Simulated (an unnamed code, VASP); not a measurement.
One calculation of KF, two programs

The input INCAR:

```
SYSTEM = KF
PREC = Accurate
ENCUT = 520
EDIFF = 1E-6
ISMEAR = -1
SIGMA = 0.02
LREAL = .FALSE.
LASPH = .TRUE.
NELM = 100
ALGO = Normal
ISIF = 2
LWAVE = .FALSE.
LCHARG = .FALSE.
GGA = PE
NBANDS = 15
```

The input KPOINTS:

```
Automatic mesh
0
G
  8 8 8
  0 0 0
```

Contents of POSCAR:

```
KF
1.0
    0.0000000000      2.8904895941      3.0189607826
    2.8904895941      0.0000000000      3.0189607826
    2.8904895941      2.8904895941      0.0000000000
K F
1 1
Direct
    0.0000000000      0.0000000000      0.0000000000
    0.2500000000      0.2500000000      0.2500000000
```

Input for the unnamed code:

```yaml
crystal:
  lattice:
    - [0.0, 2.8904895941, 3.0189607826]
    - [2.8904895941, 0.0, 3.0189607826]
    - [2.8904895941, 2.8904895941, 0.0]
  atoms:
    - { symbol: K, position: [0.0, 0.0, 0.0] }
    - { symbol: F, position: [0.25, 0.25, 0.25] }
kpoints:
  mp_grid: { grid: [8, 8, 8] }
  band_path:
    path:
      - [0.0, 0.0, 0.0]
      - [-0.5, -0.5, 0.0]
      - [-0.375, -0.375, 0.25]
      - [-0.375, 0.0, 0.375]
      - [0.0, 0.0, 0.5]
      - [-0.5, -0.25, 0.25]
    npoints: 1
hamiltonian:
  xc: pbe
scf:
  occupations: { method: fermi_dirac, width: 0.02 }
  n_extra_bands: 4
output:
  forces: true
  stress: true
  eigenvalues: true
  write_density: true
  write_potential: true
  elf: true
  volumetric_format: npy
```

Change from the starting cell: epitaxial_xy strain -1.5%.

Alike in both runs: task single point; functional PBE; k mesh 8 × 8 × 8; occupations fermi-dirac, width 0.02 eV; no spin polarisation.

|  | VASP | unnamed code |
| --- | --- | --- |
| version | VASP 6.6.1 | unnamed code |
| potentials or method | VASP PAW PBE potentials, release 64 (K_sv, F) | plane waves, PAW |
| plane-wave cutoff (eV) | 520 | 420 |
| valence electrons in the cell | 16 | 16 |

The unnamed code gave:

| Quantity | Value |
| --- | --- |
| gap on the k mesh at the Fermi level (eV) | 5.17 |
| pressure (GPa) | 0.9 |
| traceless stress, the component that is largest in VASP (GPa) | -0.06 |

Task: What did VASP give for the same quantities?

Result: gap on the k mesh at the Fermi level (eV): 5.16; pressure (GPa): 1.0; traceless stress, the component that is largest in VASP (GPa): -0.05.

The functional is the same, so the differences come from potentials, cutoffs and numerics.

Time and hardware:

- unnamed code: 4.5 s of wall time on 4 threads (processor not recorded), started by `dft run input.yaml --threads 4 --pin off --max-ram 3686MiB --backend cpu --events-out ev --progress --plain --runs-dir out`.

Each time is that of a single run on a shared host, so it is rough. A run may also have computed things that aren't shown. The unnamed code was a development build.
